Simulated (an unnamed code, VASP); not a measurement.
# One calculation of Bi2Te3, two programs

Contents of INCAR:

```
SYSTEM = Bi2Te3
ALGO     = Normal         ! electronic algorithm
EDIFF    = 1E-6           ! SCF threshold, eV
ENCUT    = 520            ! plane-wave cutoff, eV
GGA      = PE             ! functional
ISIF     = 2              ! what is computed and relaxed
ISMEAR   = -1             ! smearing method
LASPH    = .True.         ! aspherical terms in the spheres
LCHARG   = .False.        ! write CHGCAR
LREAL    = .False.        ! projectors in reciprocal space
LWAVE    = .False.        ! write WAVECAR
NBANDS   = 32             ! bands
NELM     = 100            ! most SCF steps
PREC     = Accurate       ! precision mode
SIGMA    = 0.08           ! smearing width, eV
```

File KPOINTS:

```
k-points
0
Gamma
  7 7 7
  0 0 0
```

File POSCAR:

```
Bi2Te3
1.0
    2.1930005584      1.2661294627     10.4706401000
   -2.1930005584      1.2661294627     10.4706401000
    0.0000000000     -2.5322589254     10.4706401000
Bi Te
2 3
Direct
    0.4000000000      0.4000000000      0.4000000000
    0.6000000000      0.6000000000      0.6000000000
    0.0000000000      0.0000000000      0.0000000000
    0.2095000000      0.2095000000      0.2095000000
    0.7905000000      0.7905000000      0.7905000000
```

Input for the unnamed code:

```yaml
crystal:
  lattice:
    - [2.1930005584, 1.2661294627, 10.4706401]
    - [-2.1930005584, 1.2661294627, 10.4706401]
    - [0.0, -2.5322589254, 10.4706401]
  atoms:
    - { symbol: Bi, position: [0.4, 0.4, 0.4] }
    - { symbol: Bi, position: [0.6, 0.6, 0.6] }
    - { symbol: Te, position: [0.0, 0.0, 0.0] }
    - { symbol: Te, position: [0.2095, 0.2095, 0.2095] }
    - { symbol: Te, position: [0.7905, 0.7905, 0.7905] }
kpoints:
  mp_grid: { grid: [7, 7, 7] }
  band_path:
    path:
      - [0.0, 0.0, 0.0]
      - [0.5, 0.5, 0.5]
      - [0.8235852663, 0.1764147337, 0.5]
      - [0.5, -0.1764147337, 0.1764147337]
      - [0.5, 0.0, 0.0]
      - [0.0, 0.0, 0.0]
      - [0.3382073668, -0.3382073668, 0.0]
      - [0.6617926332, 0.0, 0.3382073668]
      - [0.5, 0.0, 0.5]
    npoints: 5
scf:
  occupations: { method: fermi_dirac, width: 0.08 }
hamiltonian:
  xc: pbe
  pseudopotentials: { kind: all_electron, lapw: { basis_error: 0.001 } }
output:
  forces: true
  stress: true
  eigenvalues: true
```

Change from the starting cell: zz strain of +3 %.

Alike in both runs: task single point; functional PBE; k mesh 7 × 7 × 7; occupations fermi-dirac, width 0.08 eV; no spin polarisation.

|  | VASP | unnamed code |
| --- | --- | --- |
| version | VASP 6.6.1 | unnamed code |
| potentials or method | VASP PAW PBE potentials, release 64 (Bi_d, Te), cutoff 520 eV | all-electron LAPW, scalar-relativistic |

```tsv
	VASP	unnamed code	unnamed code less VASP
pressure (GPa)	0.3	0.3	+0.03
traceless stress, the component that is largest in VASP (GPa)	-0.84	-0.85	-0.005
rms of the force components (eV/Å)	0.112	0.116	+0.0045
```

Atom by atom the forces differ by 0.005 eV/Å (rms over components). The unnamed code ran all-electron here, and VASP with PAW potentials.

Spin-orbit coupling is off throughout.

Cost of the runs:

|  | unnamed code | VASP |
| --- | --- | --- |
| wall time | 95 s | not given |
| run on | 2 threads | 1 core |
| processor | Arm Neoverse V1 | Intel Xeon 8259CL |
| launch command | `dft run input.yaml --threads 2 --pin off --max-ram 6144MiB --backend cpu --events-out ev --progress --plain --runs-dir out` | `mpirun -np 1 vasp_std > vasp.out` |

Each run was timed once on a shared host, so it is rough. A run may also have computed things that aren't shown. The unnamed code was a development build. These times show the scale of the cost.
